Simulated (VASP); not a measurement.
# Bi2Te3 (R-3m) in VASP: notebook, part 2 of 2

VASP 6.6.1. Earlier steps stand in the parts before.

**3. Single point, LDA**

This run uses another cell than the first one, of 33.87 Å³/atom.

File INCAR:

```
  ALGO = Normal
  EDIFF = 1E-6
  ENCUT = 500
  GGA_COMPAT = False
  ISIF = 2
  ISMEAR = 0
  LASPH = True
  LCHARG = False
  LREAL = False
  LWAVE = False
  NBANDS = 32
  NELM = 120
  PREC = Accurate
  SIGMA = 0.01
```

File KPOINTS:

```
k-points
0
Gamma
  8 8 8
```

File POSCAR:

```
Bi2Te3
1.0
    2.1930000000      1.2661291403     10.1656666667
   -2.1930000000      1.2661291403     10.1656666667
    0.0000000000     -2.5322582807     10.1656666667
Bi Te
2 3
Direct
    0.3993654023      0.3993654023      0.3993654023
    0.6006345977      0.6006345977      0.6006345977
    0.0000000000      0.0000000000      0.0000000000
    0.2112273085      0.2112273085      0.2112273085
    0.7887726915      0.7887726915      0.7887726915
```

Potentials or basis: VASP PAW LDA potentials, release 64 (Bi_d, Te).

On the command line:

```bash
$ cat potpaw_LDA.64/Bi_d/POTCAR potpaw_LDA.64/Te/POTCAR > POTCAR
$ mpirun -np 1 vasp_std > vasp.out
```

OUTCAR:

```text
EDIFF = 1E-6
   ENCUT = 500
   ISIF = 2
   ISMEAR = 0
   LASPH = True
   LREAL = False
   NELM = 120
   PREC = Accurate

 ion  position               nearest neighbor table
   1  0.399  0.399  0.399-   5 3.06   5 3.06   5 3.06   3 3.24   3 3.24   3 3.24
   2  0.601  0.601  0.601-   4 3.06   4 3.06   4 3.06   3 3.24   3 3.24   3 3.24
   3  0.000  0.000  0.000-   2 3.24   1 3.24   2 3.24   2 3.24   1 3.24   1 3.24
   4  0.211  0.211  0.211-   2 3.06   2 3.06   2 3.06
   5  0.789  0.789  0.789-   1 3.06   1 3.06   1 3.06

  LATTYP: Found a trigonal (rhomboedric) cell.
 ALAT       =    10.4763118882
 COS(alpha) =     0.9123624111

  Lattice vectors:

 A1 = (   2.1930000000,   1.2661291403,  10.1656666667)
 A2 = (  -2.1930000000,   1.2661291403,  10.1656666667)
 A3 = (   0.0000000000,  -2.5322582807,  10.1656666667)

Analysis of symmetry for initial positions (statically):
=====================================================================
 Subroutine PRICEL returns:
 Original cell was already a primitive cell.

 Routine SETGRP: Setting up the symmetry group for a
 trigonal (rhombohedral) supercell.

 Subroutine GETGRP returns: Found 12 space group operations
 (whereof 12 operations were pure point group operations)
 out of a pool of 12 trial point group operations.

The static configuration has the point symmetry D_3d.

Analysis of symmetry for dynamics (positions and initial velocities):
=====================================================================
 Subroutine PRICEL returns:
 Original cell was already a primitive cell.

 Routine SETGRP: Setting up the symmetry group for a
 trigonal (rhombohedral) supercell.

 Subroutine GETGRP returns: Found 12 space group operations
 (whereof 12 operations were pure point group operations)
 out of a pool of 12 trial point group operations.

The dynamic configuration has the point symmetry D_3d.

 Subroutine INISYM returns: Found 12 space group operations
 (whereof 12 operations are pure point group operations),
 and found     1 'primitive' translations

----------------------------------------------------------------------------------------

                                     Primitive cell

  volume of cell :     169.3572

  direct lattice vectors                    reciprocal lattice vectors
     2.193000000  1.266129140 10.165666667     0.227998176  0.131634808  0.032790111
    -2.193000000  1.266129140 10.165666667    -0.227998176  0.131634808  0.032790111
     0.000000000 -2.532258281 10.165666667     0.000000000 -0.263269617  0.032790111

  length of vectors
    10.476311888 10.476311888 10.476311888     0.265303755  0.265303755  0.265303755

  position of ions in fractional coordinates (direct lattice)
     0.399365402  0.399365402  0.399365402
     0.600634598  0.600634598  0.600634598
     0.000000000  0.000000000  0.000000000
     0.211227308  0.211227308  0.211227308
     0.788772692  0.788772692  0.788772692

  ion indices of the primitive-cell ions
   primitive index   ion index
                 1           1
                 2           2
                 3           3
                 4           4
[... 25 lines left out ...]

 Found     65 irreducible k-points:

 Following reciprocal coordinates:
            Coordinates               Weight
  0.000000  0.000000  0.000000      1.000000
  0.125000  0.000000  0.000000      6.000000
  0.250000  0.000000  0.000000      6.000000
  0.375000  0.000000  0.000000      6.000000
  0.500000  0.000000  0.000000      3.000000
  0.125000  0.125000  0.000000      6.000000
[... 16 lines left out ...]
  0.250000  0.125000  0.125000      6.000000
  0.375000  0.125000  0.125000      6.000000
 [... further k-points ...]
   k-points           NKPTS =     65   k-points in BZ     NKDIM =     65   number of bands    NBANDS=     32
   number of dos      NEDOS =    301   number of ions     NIONS =      5
   total plane-waves  NPLWV = 512000
   dimension x,y,z NGX =    80 NGY =   80 NGZ =   80
   dimension x,y,z NGXF=   160 NGYF=  160 NGZF=  160
   ions per type =               2   3
   NGX,Y,Z   is equivalent  to a cutoff of  12.69, 12.69, 12.69 a.u.
   NGXF,Y,Z  is equivalent  to a cutoff of  25.39, 25.39, 25.39 a.u.
 SYSTEM =  unknown system
   PREC   = accura    normal or accurate (medium, high low for compatibility)
   ISTART =      0    job   : 0-new  1-cont  2-samecut
   ICHARG =      2    charge: 1-file 2-atom 10-const
   ISPIN  =      1    spin polarized calculation?
   LNONCOLLINEAR =      F non collinear calculations
   LSORBIT =      F    spin-orbit coupling
   LASPH  =      T    aspherical Exc in radial PAW
   ENCUT  =  500.0 eV  36.75 Ry    6.06 a.u.  19.10 19.10 19.10*2*pi/ulx,y,z
   NELM   =    120;   NELMIN=  2; NELMDL= -5     # of ELM steps
   EDIFF  = 0.1E-05   stopping-criterion for ELM
   LREAL  =      F    real-space projection
   EDIFFG = 0.1E-04   stopping-criterion for IOM
   NSW    =      0    number of steps for IOM
   IBRION =     -1    ionic relax: 0-MD 1-quasi-New 2-CG
   NFREE  =      0    steps in history (QN), initial steepest desc. (CG)
   ISIF   =      2    stress and relaxation
   ISYM   =      2    0-nonsym 1-usesym 2-fastsym
   POTIM  = 0.5000    time-step for ionic-motion
   TEBEG  =    0.0;   TEEND  =   0.0 temperature during run
   PSTRESS=    0.0 pullay stress
   NELECT =      48.0000    total number of electrons
   NUPDOWN=      -1.0000    fix difference up-down
   EMIN   =  10.00;   EMAX   =-10.00  energy-range for DOS
   EFERMI =   0.00;   METHOD = LEGACY
   ISMEAR =     0;   SIGMA  =   0.01  broadening in eV -4-tet -1-fermi 0-gaus
   EFERMI_NEDOS =   21; number of points for ismear=-14 and -15
   IALGO  =     38    algorithm
   IMIX   =      4    mixing-type and parameters
     AMIX     =   0.40;   BMIX     =  1.00
     AMIX_MAG =   1.60;   BMIX_MAG =  1.00
  volume/ion in A,a.u.               =      33.87       228.58
  Fermi-wavevector in a.u.,A,eV,Ry     =   1.075360  2.032136 15.733774  1.156400
  Thomas-Fermi vector in A             =   2.211215
   LORBIT       =      0    0 simple, 1 ext, 2 COOP (PROOUT), +10 PAW based schemes
   GGA     = CA    functional components
   LHFCALC =     F    Hartree Fock is set to
   AEXX    =    0.0000 exact exchange contribution
   IVDW    =     0    specifies the selected vdW correction
   LEPSILON=     F    determine dielectric tensor
   LRPA    =     F    only Hartree local field effects (RPA)
 non-spin polarized calculation
 Gauss-broadening in eV      SIGMA  =   0.01
  energy-cutoff  :      500.00
  volume of cell :      169.36
 maximum number of plane-waves:      4322
 NGX is ok and might be reduce to    80

 number of electron      47.9999999 magnetization

 Free energy of the ion-electron system (eV)
  ---------------------------------------------------
  ext. energy  EPLUGINS =         0.00000000
  ---------------------------------------------------
  free energy    TOTEN  =       -21.58344016 eV

  energy without entropy =      -21.58344016  energy(sigma->0) =      -21.58344016

 E-fermi :   6.0240     XC(G=0):  -9.5707

 val. band max:        5.9842230313   @ k =   0.0000   0.0000   0.0000
 cond. band min:       6.1832719370   @ k =   0.0000   0.0000   0.0000
 fundamental gap:      0.1990489057
 Fermi energy:         6.0240153682

 k-point     1 :       0.0000    0.0000    0.0000
  band No.  band energies     occupation
      1     -17.1190      2.00000
      2     -17.1190      2.00000
      3     -17.1173      2.00000
      4     -17.1173      2.00000
      5     -17.1061      2.00000
      6     -17.1046      2.00000
[... 829 lines left out ...]
     31       9.8839      0.00000
     32      11.3471      0.00000

 [... further k-points ...]

------------------------ aborting loop because EDIFF is reached ----------------------------------------

  FORCE on cell =-STRESS in cart. coord.  units (eV):
  Direction    XX          YY          ZZ          XY          YZ          ZX
  --------------------------------------------------------------------------------------
  -------------------------------------------------------------------------------------
  Total       -1.1482207     -1.1482207     -1.2281254      0.0000000      0.0000000      0.0000000
  in kB      -10.8625605    -10.8625605    -11.6184865      0.0000000      0.0000000      0.0000000
  external PRESSURE =     -11.1145358 kB  Pullay stress =       0.0000000 kB

 VOLUME and BASIS-vectors are now :
 -----------------------------------------------------------------------------
  energy-cutoff  :      500.00
  volume of cell :      169.36
      direct lattice vectors                 reciprocal lattice vectors
     2.193000000  1.266129140 10.165666667     0.227998176  0.131634808  0.032790111
    -2.193000000  1.266129140 10.165666667    -0.227998176  0.131634808  0.032790111
     0.000000000 -2.532258281 10.165666667     0.000000000 -0.263269617  0.032790111

 POSITION                                       TOTAL-FORCE (eV/Angst)
 -----------------------------------------------------------------------------------
      0.00000     -0.00000     12.17945        -0.000000      0.000000     -0.018843
      0.00000     -0.00000     18.31755        -0.000000     -0.000000      0.018843
      0.00000      0.00000      0.00000         0.000000      0.000000     -0.000000
      0.00000     -0.00000      6.44180        -0.000000      0.000000     -0.034260
      0.00000     -0.00000     24.05520        -0.000000     -0.000000      0.034260
 -----------------------------------------------------------------------------------
    total drift:                               -0.000000      0.000000     -0.000000

  FREE ENERGIE OF THE ION-ELECTRON SYSTEM (eV)
  ---------------------------------------------------
  free  energy   TOTEN  =       -21.5834401611 eV

  energy  without entropy=      -21.5834401611  energy(sigma->0) =      -21.58344016
```

Run time: 31 min. Hardware: 1 thread of Oxide Virtual Turin-like, shared host; peak memory 0.79 GiB.

Results:

```yaml
Free_energy: -21.5834 eV
Pressure: -1.1 GPa
Largest_force: 0.034 eV/Å
Band_gap_on_the_k_mesh: 0.20 eV
```

Forces on the atoms (eV/Å):
```
Bi   0.000  0.000 -0.019
Bi   0.000  0.000  0.019
Te   0.000  0.000  0.000
Te   0.000  0.000 -0.034
Te   0.000  0.000  0.034
```

Levels at points of the mesh, in eV from the valence-band top:
| k point | band 20 | band 21 | band 22 | band 23 | band 24 | band 25 | band 26 | band 27 | band 28 | band 29 |
| --- | --- | --- | --- | --- | --- | --- | --- | --- | --- | --- |
| (0.00, 0.00, 0.00) | -1.68 | -1.68 | -0.86 | -0.86 | 0.00 | 0.20 | 0.68 | 0.68 | 1.87 | 2.11 |
| (0.50, 0.00, 0.00) | -3.12 | -2.88 | -2.28 | -0.91 | -0.52 | 0.56 | 1.17 | 2.76 | 2.78 | 3.32 |
| (0.50, 0.50, 0.00) | -2.42 | -1.93 | -1.82 | -1.46 | -0.93 | 0.97 | 1.43 | 2.07 | 2.67 | 2.84 |
| (0.50, 0.50, 0.50) | -1.45 | -1.45 | -1.11 | -1.11 | -0.40 | 0.70 | 1.11 | 1.11 | 1.67 | 1.69 |

Caveat: spin-orbit coupling is left out, which moves the levels of the heavy elements.

**4. Against experiment**

Step 2. Measured gap of Bi2Te3: 0.17 eV (quoted in “Vacancy and Antisite-Induced Ferromagnetism in Liquid-Phase Exfoliated Bi2Te3”, 2024, arxiv:2412.10539). This calculation gives 0.14 eV (-0.03 eV). Spin-orbit coupling on Bi, Te is left out. The value is that of LDA on a finite k mesh, which can miss the band edges, without temperature or zero-point motion. Semilocal functionals fall short of measured gaps as a rule.
